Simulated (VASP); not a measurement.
# AcTe (Pm-3m) in VASP: a series of runs, part 2 of 2

VASP 6.6.1. Earlier steps stand in the parts before.

### 3 Single point, PBEsol

This run uses another cell than the first one, of 32.04 Å³/atom.

Contents of INCAR:

```
SYSTEM = AcTe
PREC = Accurate
ENCUT = 520
EDIFF = 1E-7
ISMEAR = 0
SIGMA = 0.05
LREAL = .FALSE.
LASPH = .TRUE.
NELM = 100
ALGO = Normal
ISIF = 2
LWAVE = .FALSE.
LCHARG = .FALSE.
GGA = PS
NBANDS = 16
```

Contents of KPOINTS:

```
regular mesh
0
G
  8 8 8
  0 0 0
```

Contents of POSCAR:

```
AcTe
1.0
    4.0017248998      0.0000000000      0.0000000000
    0.0000000000      4.0017248998      0.0000000000
    0.0000000000      0.0000000000      4.0017248998
Ac Te
1 1
Direct
    0.0000000000      0.0000000000      0.0000000000
    0.5000000000      0.5000000000      0.5000000000
```

Potentials or basis: VASP PAW PBE potentials, release 64 (Ac, Te).

On the command line:

```console
$ cat potpaw_PBE.64/Ac/POTCAR potpaw_PBE.64/Te/POTCAR > POTCAR
$ mpirun -np 1 vasp_std > vasp.out
```

OUTCAR:

```text
SYSTEM = AcTe
   PREC = Accurate
   ENCUT = 520
   EDIFF = 1E-7
   ISMEAR = 0
   LREAL = .FALSE.
   LASPH = .TRUE.
   NELM = 100
   ISIF = 2
   GGA = PS

 ion  position               nearest neighbor table
   1  0.000  0.000  0.000-   2 3.47   2 3.47   2 3.47   2 3.47   2 3.47   2 3.47   2 3.47   2 3.47

   2  0.500  0.500  0.500-   1 3.47   1 3.47   1 3.47   1 3.47   1 3.47   1 3.47   1 3.47   1 3.47

  LATTYP: Found a simple cubic cell.
 ALAT       =     4.0017248998

  Lattice vectors:

 A1 = (   4.0017248998,   0.0000000000,   0.0000000000)
 A2 = (   0.0000000000,   4.0017248998,   0.0000000000)
 A3 = (   0.0000000000,   0.0000000000,   4.0017248998)

Analysis of symmetry for initial positions (statically):
=====================================================================
 Subroutine PRICEL returns:
 Original cell was already a primitive cell.

 Routine SETGRP: Setting up the symmetry group for a
 simple cubic supercell.

 Subroutine GETGRP returns: Found 48 space group operations
 (whereof 48 operations were pure point group operations)
 out of a pool of 48 trial point group operations.

The static configuration has the point symmetry O_h .

Analysis of symmetry for dynamics (positions and initial velocities):
=====================================================================
 Subroutine PRICEL returns:
 Original cell was already a primitive cell.

 Routine SETGRP: Setting up the symmetry group for a
 simple cubic supercell.

 Subroutine GETGRP returns: Found 48 space group operations
 (whereof 48 operations were pure point group operations)
 out of a pool of 48 trial point group operations.

The dynamic configuration has the point symmetry O_h .

 Subroutine INISYM returns: Found 48 space group operations
 (whereof 48 operations are pure point group operations),
 and found     1 'primitive' translations

----------------------------------------------------------------------------------------

                                     Primitive cell

  volume of cell :      64.0828

  direct lattice vectors                    reciprocal lattice vectors
     4.001724900  0.000000000  0.000000000     0.249892240  0.000000000  0.000000000
     0.000000000  4.001724900  0.000000000     0.000000000  0.249892240  0.000000000
     0.000000000  0.000000000  4.001724900     0.000000000  0.000000000  0.249892240

  length of vectors
     4.001724900  4.001724900  4.001724900     0.249892240  0.249892240  0.249892240

  position of ions in fractional coordinates (direct lattice)
     0.000000000  0.000000000  0.000000000
     0.500000000  0.500000000  0.500000000

  ion indices of the primitive-cell ions
   primitive index   ion index
                 1           1
                 2           2

----------------------------------------------------------------------------------------

 KPOINTS: regular mesh

Automatic generation of k-mesh.
 Grid dimensions read from file:
 generate k-points for:    8    8    8

 Generating k-lattice:

  Cartesian coordinates                     Fractional coordinates (reciprocal lattice)
     0.031236530  0.000000000  0.000000000     0.125000000  0.000000000  0.000000000
     0.000000000  0.031236530  0.000000000     0.000000000  0.125000000  0.000000000
     0.000000000  0.000000000  0.031236530     0.000000000  0.000000000  0.125000000

  Length of vectors
     0.031236530  0.031236530  0.031236530

  Shift w.r.t. Gamma in fractional coordinates (k-lattice)
     0.000000000  0.000000000  0.000000000

 Subroutine IBZKPT returns following result:
 ===========================================

 Found     35 irreducible k-points:

 Following reciprocal coordinates:
            Coordinates               Weight
  0.000000  0.000000  0.000000      1.000000
  0.125000  0.000000  0.000000      6.000000
  0.250000  0.000000  0.000000      6.000000
  0.375000  0.000000  0.000000      6.000000
  0.500000  0.000000  0.000000      3.000000
  0.125000  0.125000  0.000000     12.000000
[... 16 lines left out ...]
  0.375000  0.375000  0.125000     24.000000
  0.500000  0.375000  0.125000     24.000000
 [... further k-points ...]
   k-points           NKPTS =     35   k-points in BZ     NKDIM =     35   number of bands    NBANDS=     16
   number of dos      NEDOS =    301   number of ions     NIONS =      2
   total plane-waves  NPLWV =  27000
   dimension x,y,z NGX =    30 NGY =   30 NGZ =   30
   dimension x,y,z NGXF=    60 NGYF=   60 NGZF=   60
   ions per type =               1   1
   NGX,Y,Z   is equivalent  to a cutoff of  12.46, 12.46, 12.46 a.u.
   NGXF,Y,Z  is equivalent  to a cutoff of  24.93, 24.93, 24.93 a.u.
 SYSTEM =  AcTe
   PREC   = accura    normal or accurate (medium, high low for compatibility)
   ISTART =      0    job   : 0-new  1-cont  2-samecut
   ICHARG =      2    charge: 1-file 2-atom 10-const
   ISPIN  =      1    spin polarized calculation?
   LNONCOLLINEAR =      F non collinear calculations
   LSORBIT =      F    spin-orbit coupling
   LASPH  =      T    aspherical Exc in radial PAW
   ENCUT  =  520.0 eV  38.22 Ry    6.18 a.u.   7.44  7.44  7.44*2*pi/ulx,y,z
   NELM   =    100;   NELMIN=  2; NELMDL= -5     # of ELM steps
   EDIFF  = 0.1E-06   stopping-criterion for ELM
   LREAL  =      F    real-space projection
   EDIFFG = 0.1E-05   stopping-criterion for IOM
   NSW    =      0    number of steps for IOM
   IBRION =     -1    ionic relax: 0-MD 1-quasi-New 2-CG
   NFREE  =      0    steps in history (QN), initial steepest desc. (CG)
   ISIF   =      2    stress and relaxation
   ISYM   =      2    0-nonsym 1-usesym 2-fastsym
   POTIM  = 0.5000    time-step for ionic-motion
   TEBEG  =    0.0;   TEEND  =   0.0 temperature during run
   PSTRESS=    0.0 pullay stress
   NELECT =      17.0000    total number of electrons
   NUPDOWN=      -1.0000    fix difference up-down
   EMIN   =  10.00;   EMAX   =-10.00  energy-range for DOS
   EFERMI =   0.00;   METHOD = LEGACY
   ISMEAR =     0;   SIGMA  =   0.05  broadening in eV -4-tet -1-fermi 0-gaus
   EFERMI_NEDOS =   21; number of points for ismear=-14 and -15
   IALGO  =     38    algorithm
   IMIX   =      4    mixing-type and parameters
     AMIX     =   0.40;   BMIX     =  1.00
     AMIX_MAG =   1.60;   BMIX_MAG =  1.00
  volume/ion in A,a.u.               =      32.04       216.23
  Fermi-wavevector in a.u.,A,eV,Ry     =   1.051907  1.987816 15.054953  1.106508
  Thomas-Fermi vector in A             =   2.186968
   LORBIT       =      0    0 simple, 1 ext, 2 COOP (PROOUT), +10 PAW based schemes
   GGA     = PS    functional components
   LHFCALC =     F    Hartree Fock is set to
   AEXX    =    0.0000 exact exchange contribution
   IVDW    =     0    specifies the selected vdW correction
   LEPSILON=     F    determine dielectric tensor
   LRPA    =     F    only Hartree local field effects (RPA)
 non-spin polarized calculation
 Gauss-broadening in eV      SIGMA  =   0.05
  energy-cutoff  :      520.00
  volume of cell :       64.08
 maximum number of plane-waves:      1751
 NGX is ok and might be reduce to    30
   NGX = 15   NGY = 15   NGZ = 15

 number of electron      17.0000003 magnetization

 Free energy of the ion-electron system (eV)
  ---------------------------------------------------
  ext. energy  EPLUGINS =         0.00000000
  ---------------------------------------------------
  free energy    TOTEN  =       -10.91845644 eV

  energy without entropy =      -10.91499178  energy(sigma->0) =      -10.91672411

 E-fermi :   8.3902     XC(G=0): -10.3127

 val. band max:        8.3823996738   @ k =   0.3750   0.1250   0.1250
 cond. band min:       8.4267931380   @ k =   0.2500   0.2500   0.0000
 fundamental gap:      0.0443934642
 Fermi energy:         8.3902150898

 k-point     1 :       0.0000    0.0000    0.0000
  band No.  band energies     occupation
      1     -27.2865      2.00000
      2      -6.8209      2.00000
      3      -6.8209      2.00000
      4      -6.8209      2.00000
      5      -3.9792      2.00000
      6       6.7526      2.00000
[... 8 lines left out ...]
     15      12.5455      0.00000
     16      12.5455      0.00000
[... 419 lines left out ...]
 k-point    24 :       0.5000    0.3750    0.1250
  band No.  band energies     occupation
      1     -27.2226      2.00000
      2      -7.5306      2.00000
      3      -7.3728      2.00000
      4      -6.7640      2.00000
      5      -2.9641      2.00000
      6       4.3282      2.00000
[... 8 lines left out ...]
     15      13.2030      0.00000
     16      13.4975      0.00000

 [... further k-points ...]
[... 5 lines left out ...]
  --------------------------------------------------------------------------------------
  -------------------------------------------------------------------------------------
  Total       -0.0190256     -0.0190256     -0.0190256      0.0000000     -0.0000000     -0.0000000
  in kB       -0.4756723     -0.4756723     -0.4756723      0.0000000     -0.0000000     -0.0000000
  external PRESSURE =      -0.4756723 kB  Pullay stress =       0.0000000 kB

 VOLUME and BASIS-vectors are now :
 -----------------------------------------------------------------------------
  energy-cutoff  :      520.00
  volume of cell :       64.08
      direct lattice vectors                 reciprocal lattice vectors
     4.001724900  0.000000000  0.000000000     0.249892240  0.000000000  0.000000000
     0.000000000  4.001724900  0.000000000     0.000000000  0.249892240  0.000000000
     0.000000000  0.000000000  4.001724900     0.000000000  0.000000000  0.249892240

 POSITION                                       TOTAL-FORCE (eV/Angst)
 -----------------------------------------------------------------------------------
      0.00000      0.00000      0.00000         0.000000      0.000000      0.000000
      2.00086      2.00086      2.00086         0.000000      0.000000      0.000000
 -----------------------------------------------------------------------------------
    total drift:                                0.000000     -0.000000     -0.000000

  FREE ENERGIE OF THE ION-ELECTRON SYSTEM (eV)
  ---------------------------------------------------
  free  energy   TOTEN  =       -10.9184564413 eV

  energy  without entropy=      -10.9149917812  energy(sigma->0) =      -10.91672411
```

OSZICAR:

```text
N       E                     dE             d eps       ncg     rms          rms(c)
DAV:   1     0.124147617271E+03    0.12415E+03   -0.62536E+03  1120   0.915E+02
DAV:   2     0.122138850867E+01   -0.12293E+03   -0.11646E+03  1216   0.214E+02
DAV:   3    -0.102424991555E+02   -0.11464E+02   -0.11133E+02  1712   0.678E+01
DAV:   4    -0.109466101238E+02   -0.70411E+00   -0.70267E+00  1888   0.171E+01
DAV:   5    -0.109582503220E+02   -0.11640E-01   -0.11637E-01  1696   0.164E+00    0.116E+01
DAV:   6    -0.109298315315E+02    0.28419E-01   -0.37031E-02  1456   0.108E+00    0.712E+00
DAV:   7    -0.109192653599E+02    0.10566E-01   -0.65203E-02  1976   0.146E+00    0.220E-01
DAV:   8    -0.109183959357E+02    0.86942E-03   -0.64418E-03  1512   0.438E-01    0.106E-01
DAV:   9    -0.109184512248E+02   -0.55289E-04   -0.66490E-04  1744   0.190E-01    0.484E-02
DAV:  10    -0.109184557442E+02   -0.45194E-05   -0.16824E-05  1560   0.267E-02    0.221E-02
DAV:  11    -0.109184569742E+02   -0.12300E-05   -0.26007E-06  1720   0.127E-02    0.607E-03
DAV:  12    -0.109184565935E+02    0.38072E-06   -0.15526E-07  1240   0.251E-03    0.238E-03
DAV:  13    -0.109184563768E+02    0.21667E-06   -0.27832E-07  1632   0.277E-03    0.898E-04
DAV:  14    -0.109184564413E+02   -0.64517E-07   -0.39002E-08  1152   0.178E-03
   1 F= -.10918456E+02 E0= -.10916724E+02  d E =-.346466E-02
```

stdout:

```text
POSCAR found type information on POSCAR AcTe
 POSCAR found :  2 types and       2 ions
 scaLAPACK will be used
 -----------------------------------------------------------------------------
|                                                                             |
|                                                                             |
|     You enforced a specific xc type in the INCAR file but a different       |
|     I HOPE YOU KNOW WHAT YOU ARE DOING!                                     |
|                                                                             |
 -----------------------------------------------------------------------------

 LDA part: xc-table for (Slater+PW92), standard interpolation
 POSCAR, INCAR and KPOINTS ok, starting setup
 FFT: planning ... GRIDC
 FFT: planning ... GRID_SOFT
 FFT: planning ... GRID
 WAVECAR not read
 entering main loop
```

Wall time 24 s (1 thread of Intel Xeon Platinum 8488C (Sapphire Rapids), shared host); peak memory 0.2 GiB.

What came out:

| Property | Result |
| --- | --- |
| Free energy | -10.9185 eV |
| Pressure | 0.0 GPa |
| Band gap on the k mesh | zero (an odd number of electrons rules out a gap without spin polarisation) |

Levels at points of the mesh, in eV from the Fermi level:
```tsv
k point	band 6	band 7	band 8	band 9	band 10	band 11	band 12	band 13
(0.00, 0.00, 0.00)	-1.64	-1.64	-1.64	-1.30	-1.30	1.19	3.88	3.88
(0.50, 0.00, 0.00)	-5.72	-2.44	-2.44	-0.34	1.91	3.55	3.91	3.91
(0.50, 0.50, 0.00)	-3.49	-3.49	-1.42	-1.16	1.45	1.55	1.55	3.85
(0.50, 0.50, 0.50)	-5.05	-5.05	-5.05	3.61	3.61	3.61	5.32	5.38
```

Caveat: the PAW data sets were made with another functional, which shifts forces and pressure a little; spin-orbit coupling is left out, which moves the levels of the heavy elements; an odd number of electrons without spin polarisation forces a metal; a magnetic or distorted state may lie lower.

The gap in the log of VASP goes by the Fermi energy; the results here count the filled bands.